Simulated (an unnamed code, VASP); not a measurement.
ScSi2: VASP beside the unnamed code

```
Sc Si
1.0
     3.66000    0.00000    0.00000
    -1.83000    3.16965    0.00000
     0.00000    0.00000    3.87000
Sc Si
1 2
Direct
  0.00000 0.00000 0.00000
  0.34699 0.66667 0.50000
  0.66667 0.33333 0.50000
```

Alike in both runs: task single point; functional PBE; dispersion D3(BJ); k mesh 10 × 10 × 8; no spin polarisation.

|  | VASP | unnamed code |
| --- | --- | --- |
| version | VASP 6.6.1 | unnamed code |
| potentials or method | VASP PAW PBE potentials, release 64 (Sc_sv, Si) | plane waves, PAW |
| plane-wave cutoff (eV) | 520 | 420 |
| occupations | methfessel-paxton of order 1, width 0.1 eV | cold |
| valence electrons in the cell | 19 | 19 |

```csv
,VASP,unnamed code,unnamed code less VASP
rms of the force components (eV/Å),0.603,0.601,-0.0014
```

Atom by atom the forces differ by 0.002 eV/Å (rms over components).
